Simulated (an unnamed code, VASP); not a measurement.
Two plane-wave programs on Sr

```
Sr
1.0
     0.00000    3.08239    3.08239
     3.08239    0.00000    3.08239
     3.08239    3.08239    0.00000
Sr
1
Direct
  0.00000 0.00000 0.00000
```

Alike in both runs: task single point; functional PBE0; k mesh 4 × 4 × 4; occupations fermi-dirac, width 0.05 eV; no spin polarisation.

```csv
,VASP,unnamed code
version,VASP 6.6.1,unnamed code
potentials or method,"VASP PAW PBE potentials, release 64 (Sr_sv)",unnamed-code PAW
plane-wave cutoff (eV),520,420
valence electrons in the cell,10,10
```

|  | VASP | unnamed code | unnamed code less VASP |
| --- | --- | --- | --- |
| gap on the k mesh at the Fermi level (eV) | none | none | - |
| pressure (GPa) | -0.2 | -0.1 | +0.06 |

A gap of «none» marks a metal or a gap that the smearing closes.

The k mesh is coarse, so the values compare programs but aren't converged.

Time and hardware:

|  | VASP | unnamed code |
| --- | --- | --- |
| wall time | not given | 12 s |
| run on | 1 core | 2 threads |
| processor | Intel Xeon Platinum 8488C (Sapphire Rapids) | AMD EPYC 7R13 (Zen 3) |
| GPUs | none | 1 NVIDIA H100 GPU |
| launch command | `mpirun -np 1 vasp_std > vasp.out` | not recorded |

Each time is that of a single run on a host shared with other jobs, which can slow it. A run may also have computed things that aren't shown. The unnamed code was a development build.
